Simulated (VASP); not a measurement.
Runs of VASP 6.6.1 on PaS. The structure is that of space group P6_3/mmc (No. 194), or close to it. The cells are those of the table. 

```csv
task,cell,k mesh,cutoff (eV),k mesh for the DOS,occupations for the DOS,gap on the mesh (eV),pressure (GPa),moment (μB)
single point,"a = 4.428, b = 4.428, c = 6.171 Å, angles 90.0, 90.0, 120.0°, 4 atoms",6 × 6 × 4,520,-,-,none,-17.9,2.97
single point,"a = 3.715, b = 3.715, c = 7.141 Å, angles 90.0, 90.0, 120.0°, 4 atoms",6 × 6 × 4,520,-,-,none,(a),0.00
relaxation of shape and atoms at fixed volume,"relaxed from a = 3.737, b = 3.737, c = 7.057 Å, angles 90.0, 90.0, 120.0°, 4 atoms",6 × 6 × 4,600,-,-,none,-6.9,0.00
single point,"a = 3.616, b = 3.616, c = 7.101 Å, angles 90.0, 90.0, 120.0°, 4 atoms",10 × 10 × 6,520,15 × 15 × 9,tetrahedron,-,-,0.00
```

Alike in all rows: level PBEsol; potentials or basis VASP PAW PBE potentials, release 64 (Pa, S); spin collinear; smearing gaussian 0.05 eV.

Estimate the missing entries.

(a) -7.0.

Caveats: the PAW data sets were made with another functional, which shifts forces and pressure a little; spin-orbit coupling is left out, which moves the levels of the heavy elements; the stress differs along the axes, from -23 to -8 GPa (at least some runs); the cell stands under tension (at least some runs).

A k mesh can miss the band edges, and the runs leave out spin-orbit coupling on Pa.

A gap of «none» marks levels without a gap at the run's occupations.

Run times: 4 timed runs behind this (inputs of 4 atoms) took 50 s to 6.4 min of wall time each, on one MPI rank of Intel Xeon 6975P-C (Granite Rapids). Among them: PBEsol single point (2 runs), 50 to 75 s each; PBEsol cell relaxation, 86 s. Launch command: `mpirun -np 1 vasp_std > vasp.out`. The times give a sense of scale, and aren't a controlled comparison. The hosts were shared with other jobs.
